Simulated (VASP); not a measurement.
SiNi:

```
CELL_PARAMETERS angstrom
0.00000 3.39706 5.59850
5.13841 0.00000 5.59850
5.13841 3.39706 0.00000
ATOMIC_POSITIONS crystal
Si 0.25747 0.32837 0.49253
Si 0.75747 0.82837 0.99253
Si 0.24253 0.17163 0.00747
Si 0.74253 0.67163 0.50747
Si 0.17163 0.74253 0.57837
Si 0.67163 0.24253 0.07837
Si 0.32837 0.75747 0.92163
Si 0.82837 0.25747 0.42163
Ni 0.21508 0.47349 0.03492
Ni 0.71508 0.97349 0.53492
Ni 0.28492 0.02651 0.46508
Ni 0.78492 0.52651 0.96508
Ni 0.02651 0.78492 0.22349
Ni 0.52651 0.28492 0.72349
Ni 0.47349 0.71508 0.27651
Ni 0.97349 0.21508 0.77651
```

Base run:

* Program: VASP 6.6.1
* Functional: PBE
* Potentials or basis: VASP PAW PBE potentials, release 64 (Si, Ni)
* Cutoff: 600 eV
* k mesh: 4 × 4 × 4
* Occupations: methfessel-paxton, width 0.1 eV
* Spin: no spin polarisation

Its results: band gap on the k mesh zero (bands 56 and 57 overlap by 0.45 eV); pressure 0.0 GPa; largest force 0.016 eV/Å.

Task: The run is repeated on the same cell with these changes: functional from PBE to PBEsol. What comes out?

Result: Band gap on the k mesh zero (bands 56 and 57 overlap by 0.45 eV); pressure -5.9 GPa; largest force 0.059 eV/Å.

PBEsol binds more tightly than PBE, so the same cell stands under less pressure.

Caveats: the cell stands under tension (at least some runs); the PAW data sets were made with another functional, which shifts forces and pressure a little (at least some runs).

Wall-clock times with 16 atoms in the input: PBEsol single point, 10 min; PBE single point, 13 min. They ran on one MPI rank of virtual AMD Turin. Launch command: `mpirun -np 1 vasp_std > vasp.out`. This isn't a like-for-like benchmark. The hosts were shared with other jobs.
